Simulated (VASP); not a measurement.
Here is a VASP 6.6.1 calculation.

File INCAR:

```
SYSTEM = Br
PREC = Accurate ; ENCUT = 520
EDIFF = 1E-6 ; ISMEAR = 0
SIGMA = 0.01 ; LREAL = .False.
LASPH = .True. ; NELM = 60
ALGO = Normal ; ISIF = 2
LWAVE = .False. ; LCHARG = .False.
GGA = PE ; IVDW = 12
NBANDS = 14
```

Contents of KPOINTS:

```
Automatic mesh
0
Gamma
  1 1 1
  0 0 0
```

File POSCAR:

```
Br
1.0
    9.0000000000      0.0000000000      0.0000000000
    0.0000000000     10.5000000000      0.0000000000
    0.0000000000      0.0000000000     11.4000000000
Br
2
Direct
    0.5000000000      0.5573761489      0.5862152826
    0.5000000000      0.4426238511      0.4137847174
```

Potentials or basis: VASP PAW PBE potentials, release 64 (Br).

The run is started by

```sh
$ cat potpaw_PBE.64/Br/POTCAR > POTCAR
$ mpirun -np 1 vasp_gam > vasp.out
```

Task: What does it give for the gap between the frontier levels?

Result: 2.21 eV.

Task: Estimate the dispersion energy per atom.

Result: -0.018 eV.

Forces in eV/Å, atoms in the order of the input:
```
Br   0.000  0.006  0.007
Br   0.000 -0.006 -0.007
```

The PBE+D3(BJ) single point behind this (2 atoms in its input) needed 45 s (wall time) on one MPI rank of Intel Xeon 6975P-C (Granite Rapids). The host was shared with other jobs.
